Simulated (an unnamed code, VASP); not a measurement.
# TaH: VASP beside the unnamed code

```
Ta H
1.0
     6.23180    0.00000    0.00000
     0.00000    3.66981    0.00000
     0.00000    0.00000    4.76461
Ta H
4 4
Direct
  0.68060 0.25000 0.36716
  0.31940 0.75000 0.63284
  0.81940 0.75000 0.86716
  0.18060 0.25000 0.13284
  0.53559 0.25000 0.87653
  0.46441 0.75000 0.12347
  0.96441 0.75000 0.37653
  0.03559 0.25000 0.62347
```

Change from the starting cell: species swapped into the HoNi type (Pnma, No. 62).

Alike in both runs: task relaxation of cell and atoms; functional PBE; k mesh 3 × 4 × 4; occupations gaussian, width 0.2 eV; no spin polarisation.

```csv
,VASP,unnamed code
version,VASP 6.6.1,unnamed code
potentials or method,"VASP PAW PBE potentials, release 64 (Ta_pv, H), cutoff 600 eV","scalar-relativistic, plane waves, PAW"
valence electrons in the cell,48,56
```

```tsv
	VASP	unnamed code	unnamed code less VASP
gap on the k mesh at the Fermi level, each at its own relaxed structure (eV)	none	none	-
relaxed volume (Å³/atom)	10.19	10.33	+0.148
relaxed cell length with the largest relative difference (Å)	2.971	3.418	+0.4471
```

A gap of «none» marks a metal or a gap that the smearing closes. One of these differences is far larger than is usual between the two programs; its cause wasn't traced. VASP's potentials hold 48 valence electrons a cell and the unnamed code's 56, so a difference there can come from the potentials and not from the codes.

The k mesh is coarse, so the values compare programs but aren't converged. Neither program's run includes spin-orbit coupling. Noted on VASP's run: the volume moved by over 15 %.

How long it took:

|  | VASP | unnamed code |
| --- | --- | --- |
| wall time | not given | 63 s |
| run on | 1 core | 1 thread |
| processor | Intel Xeon 6975P-C (Granite Rapids) | Intel Xeon Platinum 8259CL (Skylake/Cascade Lake) |
| launch command | `mpirun -np 1 vasp_std > vasp.out` | `dft run input.yaml --threads 1 --pin off --max-ram 2560MiB --backend cpu --events-out ev --progress --plain --runs-dir out` |

Each run was timed once on a host shared with other jobs, which can slow it. The unnamed code's time covers its whole relaxation, of 15 steps. The unnamed code was a development build. These times show the scale of the cost.
